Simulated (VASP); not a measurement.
## Be: electric field gradients with PBEsol

Be:

```
Be
1.0
     3.78428    0.00000    0.00000
     0.00000    3.78428    0.00000
     0.00000    0.00000    2.28128
Be
4
Cartesian
  1.1255 1.1255 0.0000
  2.6588 2.6588 0.0000
  0.7667 3.0176 1.1406
  3.0176 0.7667 1.1406
```

This cell differs from its parent crystal: equal xx and yy strain of +1 %.

* Program: VASP 6.6.1
* Task: electric field gradients
* Functional: PBEsol
* Potentials or basis: VASP PAW PBE potentials, release 64 (Be)
* Cutoff: 520 eV
* k mesh: 9 × 9 × 14
* Occupations: fermi-dirac, width 0.05 eV
* Spin: no spin polarisation
* Dipole correction: no
* Further INCAR settings: ALGO = Normal; EDIFF = 1e-08; NBANDS = 12

```yaml
Pressure: -2.9 GPa
Largest_force: 0.051 eV/Å
Band_gap_on_the_k_mesh: zero (bands 4 and 5 overlap by 2.07 eV)
Largest_electric_field_gradient_by_atom: Be +1.7 V/Å²
```

Forces in eV/Å, atoms in the order of the input:
```
Be   0.036  0.036  0.000
Be  -0.036 -0.036  0.000
Be  -0.036  0.036  0.000
Be   0.036 -0.036  0.000
```

Stress tensor (GPa, compression positive):
```
-2.71  0.00  0.00
 0.00 -2.71  0.00
 0.00  0.00 -3.32
```

Levels at points of the mesh, in eV from the Fermi level:
| k point | band 2 | band 3 | band 4 | band 5 | band 6 | band 7 |
| --- | --- | --- | --- | --- | --- | --- |
| (0.00, 0.00, 0.00) | -4.93 | -4.36 | -1.09 | -1.09 | 4.65 | 4.65 |
| (0.00, 0.00, 0.50) | -5.66 | 0.98 | 0.98 | 1.86 | 1.86 | 2.65 |

Electric field gradients, principal values (V/Å²):
| atom | least | middle | greatest (by size) |
| --- | --- | --- | --- |
| 1 Be | -0.600 | -1.145 | 1.744 |
| 2 Be | -0.600 | -1.145 | 1.744 |
| 3 Be | -0.600 | -1.145 | 1.744 |
| 4 Be | -0.600 | -1.145 | 1.744 |

It took 36 s on 1 thread of Intel(R) Xeon(R) Processor (Emerald Rapids), on a shared host, peak memory 0.16 GiB.

Caveat: the cell differs from its parent crystal (equal xx and yy strain of +1 %); without QUAD_EFG the Cq values of the log hold for a quadrupole moment of 1 mb, not for the nuclei; the PAW data sets were made with another functional, which shifts forces and pressure a little.
